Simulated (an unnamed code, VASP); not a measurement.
**CsCl: VASP beside the unnamed code**

The input INCAR:

```
PREC     = Accurate       # precision mode
ENCUT    = 400            # plane-wave cutoff, eV
EDIFF    = 1E-8           # SCF threshold, eV
ISMEAR   = -1             # smearing method
SIGMA    = 0.02           # smearing width, eV
LREAL    = F              # projectors in reciprocal space
LASPH    = T              # aspherical terms in the spheres
NELM     = 120            # most SCF steps
ALGO     = Normal         # electronic algorithm
ISIF     = 2              # what is computed and relaxed
LWAVE    = F              # write WAVECAR
LCHARG   = F              # write CHGCAR
GGA      = CA             # functional
LEFG     = T            
NBANDS   = 15             # bands
GGA_COMPAT= F
```

Contents of KPOINTS:

```
regular mesh
0
Gamma
  6 6 6
```

The input POSCAR:

```
CsCl
1.0
    0.0000000000      3.4982607819      3.4982607819
    3.4982607819      0.0000000000      3.4982607819
    3.4982607819      3.4982607819      0.0000000000
Cs Cl
1 1
Direct
    0.0000000000      0.0000000000      0.0000000000
    0.5000000000      0.5000000000      0.5000000000
```

Input for the unnamed code:

```yaml
crystal:
  lattice:
    - [0.0, 3.4982607819, 3.4982607819]
    - [3.4982607819, 0.0, 3.4982607819]
    - [3.4982607819, 3.4982607819, 0.0]
  atoms:
    - { symbol: Cs, position: [0.0, 0.0, 0.0] }
    - { symbol: Cl, position: [0.5, 0.5, 0.5] }
kpoints:
  mp_grid: { grid: [6, 6, 6] }
scf:
  occupations: { method: fermi_dirac, width: 0.02 }
hamiltonian:
  xc: lda
  pseudopotentials: { kind: paw }
output:
  forces: true
  stress: true
  eigenvalues: true
  efg: { contact_densities: true }
  write_density: true
  write_potential: true
  elf: true
  volumetric_format: npy
```

Change from the starting cell: volume scaled by 0.99, PAW files.

Alike in both runs: task electric field gradients; functional LDA; k mesh 6 × 6 × 6; occupations fermi-dirac, width 0.02 eV; no spin polarisation.

```csv
,VASP,unnamed code
version,VASP 6.6.1,unnamed code
potentials or method,"VASP PAW LDA potentials, release 64 (Cs_sv, Cl)","PAW with the unnamed code's default frozen-core files, scalar-relativistic"
plane-wave cutoff (eV),400,420
valence electrons in the cell,16,16
```

|  | VASP | unnamed code | unnamed code less VASP |
| --- | --- | --- | --- |
| gap on the k mesh at the Fermi level (eV) | 4.50 | 4.50 | -0.002 |
| pressure (GPa) | -1.6 | -1.6 | -0.03 |

LDA's correlation is that of Perdew and Zunger in VASP and of Perdew and Wang (1992) in the unnamed code.

Spin-orbit coupling is off throughout.

How long it took:

- unnamed code: 4.2 s of wall time on 1 thread of an Arm Neoverse V1, started by `dft run input.yaml --threads 1 --pin off --max-ram 3072MiB --backend cpu --events-out ev --progress --plain --runs-dir out`.

Each time is that of a single run on a shared host, so it is rough. A time includes anything else that the run computed. The unnamed code was a development build.
